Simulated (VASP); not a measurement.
# ZrTeSe: single point with PBE

The system is ZrTeSe, a slab with vacuum.

```
Zr Se Te
1.0
     3.82743    0.00000    0.00000
    -1.91372    3.31466    0.00000
     0.00000    0.00000   31.62931
Zr Se Te
1 1 1
Direct
  0.33333 0.66667 0.28868
  0.66667 0.33333 0.33785
  0.66667 0.33333 0.22711
```

```
Program             : VASP 6.6.1
Task                : single point
Functional          : PBE
Potentials or basis : VASP PAW PBE potentials, release 64 (Zr_sv, Se, Te)
Cutoff              : 520 eV
k mesh              : 6 × 6 × 1
Occupations         : fermi-dirac, width 0.02 eV
Spin                : non-collinear spin, zero start, spin-orbit coupling
Starting moments    : [[0.0, 0.0, 0.0], [0.0, 0.0, 0.0], [0.0, 0.0, 0.0]] μB
```

| Quantity | Value |
| --- | --- |
| Largest force | 0.202 eV/Å |
| Net moment | 0.00 μB per cell |
| Valence electrons inside the program's atomic spheres | Zr 9.69; Se 3.88; Te 3.42 |

Forces on the atoms (eV/Å):
```
Zr   0.000  0.000  0.101
Se   0.000  0.000  0.100
Te   0.000  0.000 -0.202
```

Moments on the atoms (μB; x, y, z):
```
Zr  0.00 0.00 0.00
Se  0.00 0.00 0.00
Te  0.00 0.00 0.00
```

Wall time 6.9 min on 1 thread of Intel(R) Xeon(R) 6975P-C (Granite Rapids), on a shared host, peak memory 1.3 GiB.
